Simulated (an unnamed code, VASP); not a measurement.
## ReBi3: VASP beside the unnamed code

```xyz
4
Lattice="4.6910 0.0000 0.0000 0.0000 4.6910 0.0000 0.0000 0.0000 4.6910" Properties=species:S:1:pos:R:3 pbc="T T T"
Re    0.0000    0.0000    0.0000
Bi    0.0000    2.3455    2.3455
Bi    2.3455    0.0000    2.3455
Bi    2.3455    2.3455    0.0000
```

Alike in both runs: functional PBE; k mesh 10 × 10 × 10; occupations gaussian, width 0.1 eV; no spin polarisation.

The unnamed code relaxed the structure, and its values are those at the end. VASP's run is a single point on that final structure, the one shown.

|  | VASP | unnamed code |
| --- | --- | --- |
| version | VASP 6.6.1 | unnamed code |
| potentials or method | VASP PAW PBE potentials, release 64 (Re, Bi_d) | scalar-relativistic, plane waves, PAW |
| plane-wave cutoff (eV) | 520 | 420 |
| valence electrons in the cell | 52 | 60 |

|  | VASP | unnamed code | unnamed code less VASP |
| --- | --- | --- | --- |
| gap on the k mesh at the Fermi level (eV) | none | none | - |
| pressure (GPa) | -0.1 | 0.0 | +0.11 |

A gap of «none» marks a metal or a gap that the smearing closes. The functional is the same, so the differences come from potentials, cutoffs and numerics. VASP's potentials hold 52 valence electrons a cell and the unnamed code's 60, so a difference there can come from the potentials and not from the codes.

Spin-orbit coupling is off throughout.

Cost of the runs:

- unnamed code: 54 s of wall time on 1 thread of an Arm Neoverse V1, started by `dft run input.yaml --threads 1 --pin off --max-ram 2560MiB --backend cpu --events-out ev --progress --plain --runs-dir out`.

Each time is that of a single run on a shared host, so it is rough. The unnamed code's time covers its whole relaxation, of 4 steps. The unnamed code was a development build. These times show the scale of the cost.
